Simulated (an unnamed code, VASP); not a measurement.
# One calculation of TePb, two programs

```
CELL_PARAMETERS angstrom
0.00000 3.19044 3.19044
3.19044 0.00000 3.19044
3.19044 3.19044 0.00000
ATOMIC_POSITIONS crystal
Pb 0.00000 0.00000 0.00000
Te 0.50000 0.50000 0.50000
```

Alike in both runs: task single point; functional LDA; k mesh 10 × 10 × 10; occupations gaussian, width 0.02 eV; no spin polarisation.

|  | VASP | unnamed code |
| --- | --- | --- |
| version | VASP 6.6.1 | unnamed code |
| potentials or method | VASP PAW LDA potentials, release 64 (Pb_d, Te), cutoff 500 eV | scalar-relativistic, plane waves, PAW |
| valence electrons in the cell | 20 | 30 |

The unnamed code gave:

```
gap on the k mesh at the Fermi level (eV) : 0.58
least direct gap on the mesh (eV)         : 0.58
pressure (GPa)                            : 0.0
```

Task: What did VASP give for the same quantities?

Result: gap on the k mesh at the Fermi level (eV): 0.55; least direct gap on the mesh (eV): 0.55; pressure (GPa): 0.1.

LDA's correlation is that of Perdew and Zunger in VASP and of Perdew and Wang (1992) in the unnamed code. VASP's potentials hold 20 valence electrons a cell and the unnamed code's 30, so a difference there can come from the potentials and not from the codes.

Spin-orbit coupling is off throughout.

Cost of the runs:

|  | VASP | unnamed code |
| --- | --- | --- |
| wall time | not given | 1.6 s |
| run on | 1 core | 4 threads |
| processor | AMD EPYC 7R13 | Intel Xeon Platinum 8559C (Emerald Rapids) |
| launch command | `mpirun -np 1 vasp_std > vasp.out` | `dft run input.yaml --threads 4 --pin off --max-ram 12288MiB --backend cpu --events-out ev --progress --plain --runs-dir out` |

Each time is that of a single run on a shared host, so it is rough. A run may also have computed things that aren't shown. The unnamed code was a development build.
